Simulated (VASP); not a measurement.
The system is SiC.

```
CELL_PARAMETERS angstrom
3.09606 0.00000 0.00000
-1.54803 2.68127 0.00000
0.00000 0.00000 10.13734
ATOMIC_POSITIONS crystal
Si 0.00000 0.00000 0.18789
Si 0.00000 0.00000 0.68789
Si 0.33333 0.66667 0.43784
Si 0.66667 0.33333 0.93784
C 0.00000 0.00000 0.00046
C 0.00000 0.00000 0.50046
C 0.33333 0.66667 0.24980
C 0.66667 0.33333 0.74980
```

Base run:

| Quantity | Value |
| --- | --- |
| Program | VASP 6.6.1 |
| Functional | r2SCAN |
| Potentials or basis | VASP PAW PBE potentials, release 64 (Si, C) |
| Cutoff | 520 eV |
| k mesh | 10 × 10 × 3 |
| Occupations | fermi-dirac, width 0.05 eV |
| Spin | no spin polarisation |

Its results: band gap on the k mesh 2.60 eV (least direct gap 3.78 eV); pressure -4.1 GPa.

Question: The run is repeated on the same cell with these changes: functional from r2SCAN to PBEsol. What comes out?

Answer: Band gap on the k mesh 2.10 eV (least direct gap 3.23 eV); pressure -3.5 GPa.

Caveats: the cell stands under tension; the PAW data sets were made with another functional, which shifts forces and pressure a little.

A k mesh can miss the band edges.

Wall-clock times with 8 atoms in the input: PBEsol single point, 36 s; r2SCAN single point, 3 min. They ran on one MPI rank of Intel Xeon Platinum 8375C (Ice Lake). Launch command: `mpirun -np 1 vasp_std > vasp.out`. Each time covers all that its run computed. The hosts were shared, so the times are rough.
